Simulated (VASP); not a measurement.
Here is a VASP 6.6.1 calculation.

File INCAR:

```
SYSTEM = Al4Co3Ni
ALGO = Fast ; EDIFF = 1E-6
ENCUT = 520 ; GGA = PE
ISIF = 2 ; ISMEAR = 0
ISPIN = 2 ; LASPH = .TRUE.
LCHARG = .FALSE. ; LMAXMIX = 4
LORBIT = 11 ; LREAL = .FALSE.
LWAVE = .FALSE. ; MAGMOM = 0 0 0 0 0.12 0.35 0.35 0.35
NBANDS = 38 ; NELM = 150
PREC = Accurate ; SIGMA = 0.1
```

File KPOINTS:

```
k-points
0
G
  10 10 10
  0 0 0
```

POSCAR

```
Al4Co3Ni
1.0
   -2.7459068521      2.7459068521      2.7459068521
    2.7459068521     -2.7459068521      2.7459068521
    2.7459068521      2.7459068521     -2.7459068521
Al Ni Co
4 1 3
Direct
    0.0000000000      0.5000000000      0.0000000000
    0.5000000000      0.0000000000      0.0000000000
    0.5000000000      0.5000000000      0.5000000000
    0.0000000000      0.0000000000      0.5000000000
    0.0000000000      0.0000000000      0.0000000000
    0.5000000000      0.0000000000      0.5000000000
    0.0000000000      0.5000000000      0.5000000000
    0.5000000000      0.5000000000      0.0000000000
```

Potentials or basis: VASP PAW PBE potentials, release 64 (Al, Ni, Co).

The run is started by

```bash
$ cat potpaw_PBE.64/Al/POTCAR potpaw_PBE.64/Ni/POTCAR potpaw_PBE.64/Co/POTCAR > POTCAR
$ mpirun -np 1 vasp_std > vasp.out
```

**Question.** What does it give for the site moments?

**Answer.** Al -0.00; Ni +0.05; Co +0.17 μB.

**Question.** What does it give for the net moment?

**Answer.** 0.52 μB per cell.

**Question.** Estimate the pressure.

**Answer.** 28.6 GPa.

Caveat: the cell stands under pressure.

Timing: the PBE single point behind this (8 atoms in its input) needed 16 min of wall time on one MPI rank of AMD EPYC 7571. The host was shared, so the time is rough.
